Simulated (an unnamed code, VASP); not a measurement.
# K in VASP and in the unnamed code

The input POSCAR:

```
K
1.0
    4.0949175155      0.0000000000      0.0000000000
    0.0000000000      4.0949175155      0.0000000000
    0.0000000000      0.0000000000      4.0949175155
K
1
Direct
    0.0000000000      0.0000000000      0.0000000000
```

INCAR.step1

```
  PREC = Accurate
  ENCUT = 520
  ISMEAR = 0
  SIGMA = 0.15
  LREAL = F
  LASPH = T
  NELM = 80
  NBANDS = 10
  GGA = PE
  ALGO = Normal
  EDIFF = 1E-4
  LWAVE = T
  LCHARG = F
```

INCAR.step2

```
  PREC = Accurate
  ENCUT = 520
  EDIFF = 1E-6
  ISMEAR = 0
  SIGMA = 0.15
  LREAL = F
  LASPH = T
  NELM = 80
  ALGO = Normal
  ISIF = 2
  LWAVE = F
  LCHARG = F
  METAGGA = R2SCAN
  LMIXTAU = T
  NBANDS = 10
  ISTART = 1
```

File KPOINTS:

```
Automatic mesh
0
Gamma
  12 12 12
```

Input for the unnamed code:

```yaml
crystal:
  lattice:
    - [4.0949175155, 0.0, 0.0]
    - [0.0, 4.0949175155, 0.0]
    - [0.0, 0.0, 4.0949175155]
  atoms:
    - { symbol: K, position: [0.0, 0.0, 0.0] }
basis:
  ecutwfc: 500
kpoints:
  mp_grid: { grid: [12, 12, 12] }
hamiltonian:
  xc: r2scan
scf:
  occupations: { method: gaussian, width: 0.15 }
output:
  forces: true
  stress: true
  eigenvalues: true
```

Change from the starting cell: strain -0.050 along x and y, -0.050 along z, atoms carried along.

Alike in both runs: task single point; functional r2SCAN; k mesh 12 × 12 × 12; occupations gaussian, width 0.15 eV; no spin polarisation.

|  | VASP | unnamed code |
| --- | --- | --- |
| version | VASP 6.6.1 | unnamed code |
| potentials or method | VASP PAW PBE potentials, release 64 (K_sv) | scalar-relativistic, plane waves, PAW |
| plane-wave cutoff (eV) | 520 | 500 |
| valence electrons in the cell | 9 | 9 |

|  | VASP | unnamed code | unnamed code less VASP |
| --- | --- | --- | --- |
| gap on the k mesh at the Fermi level (eV) | none | none | - |
| pressure (GPa) | 0.5 | 0.5 | +0.02 |

VASP's potentials were made for PBE, not for r2SCAN. A gap of «none» marks a metal or a gap that the smearing closes.
